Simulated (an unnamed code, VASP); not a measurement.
**AgPtC2N2: VASP beside the unnamed code**

```xyz
6
Lattice="3.0798 0.1131 0.0152 -0.2304 5.5244 -0.0645 -1.4503 -2.7679 5.1502" Properties=species:S:1:pos:R:3 pbc="T T T"
Ag    0.0000    0.0000    0.0000
Pt    1.4247    2.8188   -0.0246
C     1.4103    2.8497    3.0757
C    -0.0112    0.0199    2.0252
N     1.4157    2.8379    1.9133
N    -0.0165    0.0317    3.1877
```

Alike in both runs: functional PBE; k mesh 6 × 4 × 4; occupations gaussian, width 0.1 eV; no spin polarisation.

The unnamed code relaxed the structure, and its values are those at the end. VASP's run is a single point on that final structure, the one shown.

```csv
,VASP,unnamed code
version,VASP 6.6.1,unnamed code
potentials or method,"VASP PAW PBE potentials, release 64 (Ag, Pt, C, N)","scalar-relativistic, plane waves, PAW"
plane-wave cutoff (eV),600,420
valence electrons in the cell,39,55
```

The unnamed code gave:

- gap on the k mesh at the Fermi level (eV): none
- pressure (GPa): 0.0
- rms of the force components (eV/Å): 0.010

Estimate VASP's values.

gap on the k mesh at the Fermi level (eV): none; pressure (GPa): 0.4; rms of the force components (eV/Å): 0.172.

A gap of «none» marks a metal or a gap that the smearing closes. One of these differences is far larger than is usual between the two programs; its cause wasn't traced. The functional is the same, so the differences come from potentials, cutoffs and numerics. VASP's potentials hold 39 valence electrons a cell and the unnamed code's 55, so a difference there can come from the potentials and not from the codes.

Neither program's run includes spin-orbit coupling. Noted on VASP's run: the standard files for N, O and F lose accuracy on very short bonds.

How long it took:

- unnamed code: 13 s of wall time on 1 thread of an AMD EPYC 9R45 (Zen 5), started by `dft run input.yaml --threads 1 --pin off --max-ram 2560MiB --backend cpu --events-out ev --progress --plain --runs-dir out`.

Each run was timed once on a shared host, so it is rough. The unnamed code's time covers its whole relaxation, of 5 steps. The unnamed code was a development build. These times show the scale of the cost.
